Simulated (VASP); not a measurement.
A run of VASP 6.6.1 is set up as follows.

The input INCAR:

```
PREC     = Accurate       # precision mode
ENCUT    = 520            # plane-wave cutoff, eV
EDIFF    = 1E-6           # SCF threshold, eV
ISMEAR   = -1             # smearing method
SIGMA    = 0.03           # smearing width, eV
LREAL    = False          # projectors in reciprocal space
LASPH    = True           # aspherical terms in the spheres
NELM     = 100            # most SCF steps
ALGO     = Normal         # electronic algorithm
ISIF     = 2              # what is computed and relaxed
LWAVE    = False          # write WAVECAR
LCHARG   = True           # write CHGCAR
GGA      = CA             # functional
LELF     = True           # ELF
LVHAR    = True         
NBANDS   = 24             # bands
```

KPOINTS

```
regular mesh
0
Gamma
  10 10 10
```

File POSCAR:

```
NaTiO2
1.0
    1.5552243960      0.8979092237      5.5733273016
   -1.5552243960      0.8979092237      5.5733273016
    0.0000000000     -1.7958184473      5.5733273016
Na Ti O
1 1 2
Direct
    0.0000000000      0.0000000000      0.0000000000
    0.5000000000      0.5000000000      0.5000000000
    0.7638036100      0.7638036100      0.7638036100
    0.2361963900      0.2361963900      0.2361963900
```

Potentials or basis: VASP PAW LDA potentials, release 64 (Na_pv, Ti_sv, O).

Run with:

```bash
$ cat potpaw_LDA.64/Na_pv/POTCAR potpaw_LDA.64/Ti_sv/POTCAR potpaw_LDA.64/O/POTCAR > POTCAR
$ mpirun -np 1 vasp_std > vasp.out
```

(1) What does it give for the band gap on the k mesh?

(2) Predict the pressure.

(3) Predict the largest force.

Results:

(1) zero (an odd number of electrons rules out a gap without spin polarisation).

(2) -20.2 GPa.

(3) 0.896 eV/Å.

Caveat: the stress differs along the axes, from -22 to -16 GPa; an odd number of electrons without spin polarisation forces a metal; a magnetic or distorted state may lie lower; semilocal functionals often make such compounds metallic where correlation or magnetic order opens a gap, which also shifts bond lengths.

Time and hardware: the LDA single point behind this (4 atoms in its input) needed 4 min on one MPI rank of Intel Xeon 6975P-C (Granite Rapids). The host was shared with other jobs, which can slow a run.
